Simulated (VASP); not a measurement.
# GaSb (I-4m2) in VASP: notebook

The runs below take GaSb through single point, with PBE.

Everything below comes from runs of VASP 6.6.1. Logs are shortened: lines on timing, memory, paths and dates and some standing lists are left out, and cuts for length are marked.

### Step 1. The cell of the first run

It takes space group I-4m2 (No. 119, tetragonal). The conventional cell has a = 4.326 Å, b = 4.326 Å, c = 5.812 Å, α = 90.00°, β = 90.00°, γ = 90.00°. Within 3.4 Å of Ga (site symmetry -4m2) lie 4 Sb at 2.61 Å. Sb (site symmetry -4m2) has 4 Ga at 2.61 Å within 3.4 Å.

### Step 2. Single point, PBE (strain +0.000 along x and y, -0.050 along z)

Input file INCAR:

```
PREC = Accurate ; ENCUT = 520
EDIFF = 1E-6 ; ISMEAR = 0
SIGMA = 0.15 ; LREAL = False
LASPH = True ; NELM = 80
ALGO = Normal ; ISIF = 2
LWAVE = False ; LCHARG = False
GGA = PE ; NBANDS = 16
```

Input file KPOINTS:

```
Automatic mesh
0
Gamma
  14 14 14
```

Input file POSCAR:

```
GaSb
1.0
    0.0000000000      3.0590000000      2.9060500000
    3.0590000000      0.0000000000      2.9060500000
    3.0590000000      3.0590000000      0.0000000000
Ga Sb
1 1
Direct
    0.0000000000      0.0000000000      0.0000000000
    0.7500000000      0.7500000000      0.7500000000
```

Potentials or basis: VASP PAW PBE potentials, release 64 (Ga_d, Sb).

Started as:

```sh
$ cat potpaw_PBE.64/Ga_d/POTCAR potpaw_PBE.64/Sb/POTCAR > POTCAR
$ mpirun -np 1 vasp_std > vasp.out
```

OUTCAR:

```text
PREC = Accurate
   ENCUT = 520
   EDIFF = 1E-6
   ISMEAR = 0
   LREAL = False
   LASPH = True
   NELM = 80
   ISIF = 2
   GGA = PE

 ion  position               nearest neighbor table
   1  0.000  0.000  0.000-   2 2.61   2 2.61   2 2.61   2 2.61
   2  0.750  0.750  0.750-   1 2.61   1 2.61   1 2.61   1 2.61

  LATTYP: Found a body centered tetragonal cell.
 ALAT       =     4.3260792873
 C/A-ratio  =     1.3435028843

  Lattice vectors:

 A1 = (   0.0000000000,  -3.0590000000,  -2.9060500000)
 A2 = (   0.0000000000,   3.0590000000,  -2.9060500000)
 A3 = (   3.0590000000,   0.0000000000,   2.9060500000)

Analysis of symmetry for initial positions (statically):
=====================================================================
 Subroutine PRICEL returns:
 Original cell was already a primitive cell.

 Routine SETGRP: Setting up the symmetry group for a
 body centered tetragonal supercell.

 Subroutine GETGRP returns: Found  8 space group operations
 (whereof  8 operations were pure point group operations)
 out of a pool of 16 trial point group operations.

The static configuration has the point symmetry D_2d.

Analysis of symmetry for dynamics (positions and initial velocities):
=====================================================================
 Subroutine PRICEL returns:
 Original cell was already a primitive cell.

 Routine SETGRP: Setting up the symmetry group for a
 body centered tetragonal supercell.

 Subroutine GETGRP returns: Found  8 space group operations
 (whereof  8 operations were pure point group operations)
 out of a pool of 16 trial point group operations.

The dynamic configuration has the point symmetry D_2d.

 Subroutine INISYM returns: Found  8 space group operations
 (whereof  8 operations are pure point group operations),
 and found     1 'primitive' translations

----------------------------------------------------------------------------------------

                                     Primitive cell

  volume of cell :      54.3866

  direct lattice vectors                    reciprocal lattice vectors
     0.000000000  3.059000000  2.906050000    -0.163452109  0.163452109  0.172054851
     3.059000000  0.000000000  2.906050000     0.163452109 -0.163452109  0.172054851
     3.059000000  3.059000000  0.000000000     0.163452109  0.163452109 -0.172054851

  length of vectors
     4.219313641  4.219313641  4.326079287     0.288159774  0.288159774  0.288159774

  position of ions in fractional coordinates (direct lattice)
     0.000000000  0.000000000  0.000000000
     0.750000000  0.750000000  0.750000000

  ion indices of the primitive-cell ions
   primitive index   ion index
                 1           1
                 2           2

----------------------------------------------------------------------------------------

 KPOINTS: Automatic mesh

Automatic generation of k-mesh.
 Grid dimensions read from file:
 generate k-points for:   14   14   14

 Generating k-lattice:

  Cartesian coordinates                     Fractional coordinates (reciprocal lattice)
    -0.011675151  0.011675151  0.012289632     0.071428571  0.000000000  0.000000000
     0.011675151 -0.011675151  0.012289632     0.000000000  0.071428571  0.000000000
     0.011675151  0.011675151 -0.012289632    -0.000000000 -0.000000000  0.071428571

  Length of vectors
     0.020582841  0.020582841  0.020582841

  Shift w.r.t. Gamma in fractional coordinates (k-lattice)
     0.000000000  0.000000000  0.000000000

 Subroutine IBZKPT returns following result:
 ===========================================

 Found    244 irreducible k-points:

 Following reciprocal coordinates:
            Coordinates               Weight
  0.000000  0.000000  0.000000      1.000000
  0.071429  0.000000  0.000000      8.000000
  0.142857  0.000000  0.000000      8.000000
  0.214286  0.000000  0.000000      8.000000
  0.285714 -0.000000  0.000000      8.000000
  0.357143 -0.000000  0.000000      8.000000
[... 16 lines left out ...]
  0.214286  0.142857  0.000000      8.000000
  0.285714  0.142857  0.000000      8.000000
 [... further k-points ...]
   k-points           NKPTS =    244   k-points in BZ     NKDIM =    244   number of bands    NBANDS=     16
   number of dos      NEDOS =    301   number of ions     NIONS =      2
   total plane-waves  NPLWV =  32768
   dimension x,y,z NGX =    32 NGY =   32 NGZ =   32
   dimension x,y,z NGXF=    64 NGYF=   64 NGZF=   64
   ions per type =               1   1
   NGX,Y,Z   is equivalent  to a cutoff of  12.61, 12.61, 12.30 a.u.
   NGXF,Y,Z  is equivalent  to a cutoff of  25.22, 25.22, 24.59 a.u.
 SYSTEM =  unknown system
   PREC   = accura    normal or accurate (medium, high low for compatibility)
   ISTART =      0    job   : 0-new  1-cont  2-samecut
   ICHARG =      2    charge: 1-file 2-atom 10-const
   ISPIN  =      1    spin polarized calculation?
   LNONCOLLINEAR =      F non collinear calculations
   LSORBIT =      F    spin-orbit coupling
   LASPH  =      T    aspherical Exc in radial PAW
   ENCUT  =  520.0 eV  38.22 Ry    6.18 a.u.   7.85  7.85  8.04*2*pi/ulx,y,z
   NELM   =     80;   NELMIN=  2; NELMDL= -5     # of ELM steps
   EDIFF  = 0.1E-05   stopping-criterion for ELM
   LREAL  =      F    real-space projection
   EDIFFG = 0.1E-04   stopping-criterion for IOM
   NSW    =      0    number of steps for IOM
   IBRION =     -1    ionic relax: 0-MD 1-quasi-New 2-CG
   NFREE  =      0    steps in history (QN), initial steepest desc. (CG)
   ISIF   =      2    stress and relaxation
   ISYM   =      2    0-nonsym 1-usesym 2-fastsym
   POTIM  = 0.5000    time-step for ionic-motion
   TEBEG  =    0.0;   TEEND  =   0.0 temperature during run
   PSTRESS=    0.0 pullay stress
   NELECT =      18.0000    total number of electrons
   NUPDOWN=      -1.0000    fix difference up-down
   EMIN   =  10.00;   EMAX   =-10.00  energy-range for DOS
   EFERMI =   0.00;   METHOD = LEGACY
   ISMEAR =     0;   SIGMA  =   0.15  broadening in eV -4-tet -1-fermi 0-gaus
   EFERMI_NEDOS =   21; number of points for ismear=-14 and -15
   IALGO  =     38    algorithm
   IMIX   =      4    mixing-type and parameters
     AMIX     =   0.40;   BMIX     =  1.00
     AMIX_MAG =   1.60;   BMIX_MAG =  1.00
  volume/ion in A,a.u.               =      27.19       183.51
  Fermi-wavevector in a.u.,A,eV,Ry     =   1.132405  2.139935 17.447300  1.282340
  Thomas-Fermi vector in A             =   2.269106
   LORBIT       =      0    0 simple, 1 ext, 2 COOP (PROOUT), +10 PAW based schemes
   GGA     = PE    functional components
   LHFCALC =     F    Hartree Fock is set to
   AEXX    =    0.0000 exact exchange contribution
   IVDW    =     0    specifies the selected vdW correction
   LEPSILON=     F    determine dielectric tensor
   LRPA    =     F    only Hartree local field effects (RPA)
 non-spin polarized calculation
 Gauss-broadening in eV      SIGMA  =   0.15
  energy-cutoff  :      520.00
  volume of cell :       54.39
 maximum number of plane-waves:      1483
   NGX = 15   NGY = 15   NGZ = 17

 number of electron      18.0000001 magnetization

 Free energy of the ion-electron system (eV)
  ---------------------------------------------------
  ext. energy  EPLUGINS =         0.00000000
  ---------------------------------------------------
  free energy    TOTEN  =        -7.27095313 eV

  energy without entropy =       -7.27085587  energy(sigma->0) =       -7.27090450

 E-fermi :   5.6740     XC(G=0):  -9.3192

 val. band max:        5.5997130511   @ k =   0.0000   0.0000   0.0000
 cond. band min:       5.8000686604   @ k =   0.0000   0.0000   0.0000
 fundamental gap:      0.2003556092
 Fermi energy:         5.6740184722

 k-point     1 :       0.0000    0.0000    0.0000
  band No.  band energies     occupation
      1      -9.7358      2.00000
      2      -9.7358      2.00000
      3      -9.7293      2.00000
      4      -9.6789      2.00000
      5      -9.6733      2.00000
      6      -6.4316      2.00000
[... 8 lines left out ...]
     15      13.6687      0.00000
     16      14.4342      0.00000

 k-point     2 :       0.0714    0.0000    0.0000
  band No.  band energies     occupation
      1      -9.7368      2.00000
      2      -9.7351      2.00000
      3      -9.7293      2.00000
      4      -9.6790      2.00000
      5      -9.6733      2.00000
      6      -6.3755      2.00000
[... 8 lines left out ...]
     15      13.2827      0.00000
     16      13.8154      0.00000

 k-point     3 :       0.1429    0.0000    0.0000
  band No.  band energies     occupation
      1      -9.7408      2.00000
      2      -9.7330      2.00000
      3      -9.7282      2.00000
      4      -9.6794      2.00000
      5      -9.6734      2.00000
      6      -6.2096      2.00000
[... 8 lines left out ...]
     15      12.8830      0.00000
     16      13.3273      0.00000

 k-point     4 :       0.2143    0.0000    0.0000
  band No.  band energies     occupation
      1      -9.7474      2.00000
      2      -9.7302      2.00000
      3      -9.7258      2.00000
      4      -9.6797      2.00000
      5      -9.6733      2.00000
      6      -5.9414      2.00000
[... 8 lines left out ...]
     15      12.8213      0.00000
     16      13.2609      0.00000
[... 324 lines left out ...]
 k-point    22 :       0.1429    0.1429    0.0000
  band No.  band energies     occupation
      1      -9.7419      2.00000
      2      -9.7303      2.00000
      3      -9.7303      2.00000
      4      -9.6817      2.00000
      5      -9.6721      2.00000
      6      -6.1175      2.00000
[... 8 lines left out ...]
     15      12.8445      0.00000
     16      13.9567      0.00000

 k-point    23 :       0.2143    0.1429    0.0000
  band No.  band energies     occupation
      1      -9.7485      2.00000
      2      -9.7274      2.00000
      3      -9.7273      2.00000
      4      -9.6830      2.00000
      5      -9.6716      2.00000
      6      -5.9103      2.00000
[... 8 lines left out ...]
     15      13.5322      0.00000
     16      13.9650      0.00000

 k-point    24 :       0.2857    0.1429    0.0000
  band No.  band energies     occupation
      1      -9.7558      2.00000
      2      -9.7243      2.00000
      3      -9.7241      2.00000
      4      -9.6840      2.00000
      5      -9.6711      2.00000
      6      -5.6078      2.00000
[... 8 lines left out ...]
     15      13.9150      0.00000
     16      14.1674      0.00000

 [... further k-points ...]

------------------------ aborting loop because EDIFF is reached ----------------------------------------

  FORCE on cell =-STRESS in cart. coord.  units (eV):
  Direction    XX          YY          ZZ          XY          YZ          ZX
  --------------------------------------------------------------------------------------
  -------------------------------------------------------------------------------------
  Total        1.6726288      1.6726288      2.3374614      0.0000000      0.0000000      0.0000000
  in kB       49.2740332     49.2740332     68.8593616      0.0000000      0.0000000      0.0000000
  external PRESSURE =      55.8024760 kB  Pullay stress =       0.0000000 kB

 VOLUME and BASIS-vectors are now :
 -----------------------------------------------------------------------------
  energy-cutoff  :      520.00
  volume of cell :       54.39
      direct lattice vectors                 reciprocal lattice vectors
     0.000000000  3.059000000  2.906050000    -0.163452109  0.163452109  0.172054851
     3.059000000  0.000000000  2.906050000     0.163452109 -0.163452109  0.172054851
     3.059000000  3.059000000  0.000000000     0.163452109  0.163452109 -0.172054851

 POSITION                                       TOTAL-FORCE (eV/Angst)
 -----------------------------------------------------------------------------------
      0.00000      0.00000      0.00000         0.000000     -0.000000      0.000000
      4.58850      4.58850      4.35907        -0.000000      0.000000     -0.000000
 -----------------------------------------------------------------------------------
    total drift:                               -0.000002     -0.000002     -0.000002

  FREE ENERGIE OF THE ION-ELECTRON SYSTEM (eV)
  ---------------------------------------------------
  free  energy   TOTEN  =        -7.2709531283 eV

  energy  without entropy=       -7.2708558736  energy(sigma->0) =       -7.27090450
```

Wall time 97 s (1 thread of Intel Xeon 6975P-C (Granite Rapids), shared host); peak memory 0.34 GiB.

Results:

* Free energy: -7.2710 eV
* Pressure: 5.6 GPa
* Band gap on the k mesh: 0.20 eV

Caveat: the cell differs from its parent crystal (strain +0.000 along x and y, -0.050 along z); the cell stands under pressure; semilocal functionals underestimate gaps, and a narrow one can read as zero; spin-orbit coupling is left out, which moves the levels of the heavy elements.

### Step 3. Single point, PBE (strain +0.025 along x and y, -0.050 along z)

Input file INCAR:

```
PREC = Accurate ; ENCUT = 520
EDIFF = 1E-7 ; ISMEAR = 0
SIGMA = 0.15 ; LREAL = F
LASPH = T ; NELM = 60
ALGO = Normal ; ISIF = 2
LWAVE = F ; LCHARG = T
GGA = PE ; LELF = T
LVHAR = T ; NBANDS = 16
```

KPOINTS is that of step 2.

Input file POSCAR:

```
GaSb
1.0
    0.0000000000      3.1354750000      2.9060500000
    3.1354750000      0.0000000000      2.9060500000
    3.1354750000      3.1354750000      0.0000000000
Ga Sb
1 1
Direct
    0.0000000000      0.0000000000      0.0000000000
    0.7500000000      0.7500000000      0.7500000000
```

Potentials or basis: VASP PAW PBE potentials, release 64 (Ga_d, Sb).

Started as:

```sh
$ cat potpaw_PBE.64/Ga_d/POTCAR potpaw_PBE.64/Sb/POTCAR > POTCAR
$ mpirun -np 1 vasp_std > vasp.out
```

OUTCAR:

```text
PREC = Accurate
   ENCUT = 520
   EDIFF = 1E-7
   ISMEAR = 0
   LREAL = F
   LASPH = T
   NELM = 60
   ISIF = 2
   GGA = PE

 ion  position               nearest neighbor table
   1  0.000  0.000  0.000-   2 2.65   2 2.65   2 2.65   2 2.65
   2  0.750  0.750  0.750-   1 2.65   1 2.65   1 2.65   1 2.65

  LATTYP: Found a body centered tetragonal cell.
 ALAT       =     4.4342312695
 C/A-ratio  =     1.3107345212

  Lattice vectors:

[... 640 lines left out ...]

 [... further k-points ...]

------------------------ aborting loop because EDIFF is reached ----------------------------------------

  FORCE on cell =-STRESS in cart. coord.  units (eV):
  Direction    XX          YY          ZZ          XY          YZ          ZX
  --------------------------------------------------------------------------------------
  -------------------------------------------------------------------------------------
  Total        0.5525535      0.5525535      1.5291996      0.0000000     -0.0000000      0.0000000
  in kB       15.4933438     15.4933438     42.8780471      0.0000000     -0.0000000      0.0000000
  external PRESSURE =      24.6215782 kB  Pullay stress =       0.0000000 kB

 VOLUME and BASIS-vectors are now :
 -----------------------------------------------------------------------------
  energy-cutoff  :      520.00
  volume of cell :       57.14
      direct lattice vectors                 reciprocal lattice vectors
     0.000000000  3.135475000  2.906050000    -0.159465472  0.159465472  0.172054851
     3.135475000  0.000000000  2.906050000     0.159465472 -0.159465472  0.172054851
     3.135475000  3.135475000  0.000000000     0.159465472  0.159465472 -0.172054851

 POSITION                                       TOTAL-FORCE (eV/Angst)
 -----------------------------------------------------------------------------------
      0.00000      0.00000      0.00000        -0.000000     -0.000000      0.000000
      4.70321      4.70321      4.35907         0.000000      0.000000      0.000000
 -----------------------------------------------------------------------------------
    total drift:                               -0.000001     -0.000001      0.000003

  FREE ENERGIE OF THE ION-ELECTRON SYSTEM (eV)
  ---------------------------------------------------
  free  energy   TOTEN  =        -7.3253787232 eV

  energy  without entropy=       -7.3250799532  energy(sigma->0) =       -7.32522934
```

OSZICAR:

```text
N       E                     dE             d eps       ncg     rms          rms(c)
DAV:   1     0.839142071068E+02    0.83914E+02   -0.86027E+03  7936   0.139E+03
DAV:   2    -0.869672930117E+00   -0.84784E+02   -0.81625E+02  9424   0.304E+02
DAV:   3    -0.726520156135E+01   -0.63955E+01   -0.63818E+01  9480   0.652E+01
DAV:   4    -0.737798958130E+01   -0.11279E+00   -0.11277E+00  9864   0.978E+00
DAV:   5    -0.738052141878E+01   -0.25318E-02   -0.25318E-02 10168   0.128E+00    0.317E+00
DAV:   6    -0.733711097631E+01    0.43410E-01   -0.62614E-02 11192   0.389E+00    0.190E+00
DAV:   7    -0.732398871720E+01    0.13122E-01   -0.37897E-02  9272   0.158E+00    0.347E-01
DAV:   8    -0.732488063766E+01   -0.89192E-03   -0.43081E-03 10416   0.747E-01    0.844E-02
DAV:   9    -0.732533269754E+01   -0.45206E-03   -0.65429E-04  9368   0.198E-01    0.335E-02
DAV:  10    -0.732535653872E+01   -0.23841E-04   -0.32460E-05 10232   0.370E-02    0.931E-03
DAV:  11    -0.732537818758E+01   -0.21649E-04   -0.29776E-05  9224   0.348E-02    0.625E-03
DAV:  12    -0.732537875515E+01   -0.56757E-06   -0.11692E-06 10456   0.837E-03    0.100E-03
DAV:  13    -0.732537872321E+01    0.31937E-07   -0.61067E-08  7360   0.206E-03
   1 F= -.73253787E+01 E0= -.73252293E+01  d E =-.298770E-03
```

Wall time 2.1 min (1 thread of Intel Xeon 6975P-C (Granite Rapids), shared host); peak memory 0.36 GiB.

Results:

* Free energy: -7.3254 eV
* Pressure: 2.5 GPa
* Band gap on the k mesh: 0.21 eV (least direct gap 0.25 eV)

Caveat: the cell differs from its parent crystal (strain +0.025 along x and y, -0.050 along z); semilocal functionals underestimate gaps, and a narrow one can read as zero; spin-orbit coupling is left out, which moves the levels of the heavy elements. A k mesh can miss the band edges.

### Step 4. Single point, PBE (strain +0.050 along x and y, -0.050 along z)

Input file INCAR:

```
SYSTEM = GaSb
ALGO     = Normal         ! electronic algorithm
EDIFF    = 1E-6           ! SCF threshold, eV
ENCUT    = 520            ! plane-wave cutoff, eV
GGA      = PE             ! functional
ISIF     = 2              ! what is computed and relaxed
ISMEAR   = 0              ! smearing method
LASPH    = .TRUE.         ! aspherical terms in the spheres
LCHARG   = .FALSE.        ! write CHGCAR
LREAL    = .FALSE.        ! projectors in reciprocal space
LWAVE    = .FALSE.        ! write WAVECAR
NBANDS   = 16             ! bands
NELM     = 60             ! most SCF steps
PREC     = Accurate       ! precision mode
SIGMA    = 0.15           ! smearing width, eV
```

Input file KPOINTS:

```
k-points
0
G
  14 14 14
  0 0 0
```

Input file POSCAR:

```
GaSb
1.0
    0.0000000000      3.2119500000      2.9060500000
    3.2119500000      0.0000000000      2.9060500000
    3.2119500000      3.2119500000      0.0000000000
Ga Sb
1 1
Direct
    0.0000000000      0.0000000000      0.0000000000
    0.7500000000      0.7500000000      0.7500000000
```

Started as:

```sh
$ cat potpaw_PBE.64/Ga_d/POTCAR potpaw_PBE.64/Sb/POTCAR > POTCAR
$ mpirun -np 1 vasp_std > vasp.out
```

It took 1.7 min on 1 thread of Intel Xeon 6975P-C (Granite Rapids), shared host; peak memory 0.37 GiB.

Results (log left out):

```
Free energy            : -7.3281 eV
Pressure               : 0.0 GPa
Band gap on the k mesh : 0.14 eV (least direct gap 0.48 eV)
```

Stress tensor (GPa, compression positive):
```
-1.13  0.00  0.00
 0.00 -1.13  0.00
 0.00  0.00  2.24
```

Levels at points of the mesh, in eV from the valence-band top:
```
           k point  band 7  band 8  band 9  band 10  band 11  band 12
(0.00, 0.00, 0.00)   -0.41   -0.23   -0.23     0.25     2.59     2.87
(0.50, 0.00, 0.00)   -6.20   -1.47   -0.82     0.14     3.44     4.05
(0.50, 0.50, 0.00)   -6.37   -2.83   -2.83     0.43     0.93     8.35
(0.50, 0.00, 0.50)   -6.79   -2.29   -2.22     1.14     1.48     7.86
```

Caveat: the cell differs from its parent crystal (strain +0.050 along x and y, -0.050 along z); semilocal functionals underestimate gaps, and a narrow one can read as zero; spin-orbit coupling is left out, which moves the levels of the heavy elements. A k mesh can miss the band edges.

[end of part 1 of 2]
